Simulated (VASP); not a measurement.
Write the native input for VASP 6.6.1 that does the following.

```yaml
Task: single point
Functional: PBE
Dispersion: D3(BJ)
Potentials_or_basis: VASP PAW PBE potentials, release 64 (Ni, Al)
Cutoff: 520 eV
k_mesh: 14 × 14 × 14
Occupations: gaussian, width 0.1 eV
Spin: no spin polarisation
Dipole_correction: no
k_mesh_for_the_DOS: 21 × 21 × 21
Occupations_for_the_DOS: tetrahedron
Further_INCAR_settings: ALGO = Normal; EDIFF = 1e-06
```

AlNi:

```
CELL_PARAMETERS angstrom
2.85695 0.00000 0.00000
0.00000 2.85695 0.00000
0.00000 0.00000 2.85695
ATOMIC_POSITIONS crystal
Ni 0.00000 0.00000 0.00000
Al 0.50000 0.50000 0.50000
```

These files were run (other wordings do the same):

POSCAR

```
AlNi
1.0
    2.8569508469      0.0000000000      0.0000000000
    0.0000000000      2.8569508469      0.0000000000
    0.0000000000      0.0000000000      2.8569508469
Ni Al
1 1
Direct
    0.0000000000      0.0000000000      0.0000000000
    0.5000000000      0.5000000000      0.5000000000
```

INCAR.step1

```
SYSTEM = AlNi
PREC = Accurate
ENCUT = 520
EDIFF = 1E-6
ISMEAR = 0
SIGMA = 0.1
LREAL = .FALSE.
LASPH = .TRUE.
NELM = 120
ALGO = Normal
ISIF = 2
LWAVE = .FALSE.
LCHARG = .TRUE.
LMAXMIX = 4
GGA = PE
IVDW = 12
NBANDS = 14
GGA_COMPAT = .FALSE.
NEDOS = 2001
LORBIT = 11
```

KPOINTS.step1

```
regular mesh
0
G
  14 14 14
  0 0 0
```

INCAR.step2

```
SYSTEM = AlNi
PREC = Accurate
ENCUT = 520
EDIFF = 1E-6
ISMEAR = -5
SIGMA = 0.1
LREAL = .FALSE.
LASPH = .TRUE.
NELM = 120
ALGO = Normal
ISIF = 2
LWAVE = .FALSE.
LCHARG = .FALSE.
LMAXMIX = 4
GGA = PE
IVDW = 12
LORBIT = 11
NEDOS = 1001
ICHARG = 11
GGA_COMPAT = .FALSE.
```

KPOINTS.step2

```
regular mesh
0
G
  21 21 21
  0 0 0
```

Potentials or basis: VASP PAW PBE potentials, release 64 (Ni, Al).

Command:

```sh
$ cat potpaw_PBE.64/Ni/POTCAR potpaw_PBE.64/Al/POTCAR > POTCAR
$ cp INCAR.step1 INCAR
$ cp KPOINTS.step1 KPOINTS
$ mpirun -np 1 vasp_std > vasp.out
$ cp INCAR.step2 INCAR
$ cp KPOINTS.step2 KPOINTS
$ mpirun -np 1 vasp_std > vasp.out
```

It gave:

```yaml
Valence_electrons_inside_the_program's_atomic_spheres: Ni 9.51; Al 0.81
Dispersion_energy_per_atom: -0.455 eV
```

Run time: 47 s on 1 thread of Intel Xeon 8481C, on a shared host, peak memory 0.21 GiB.
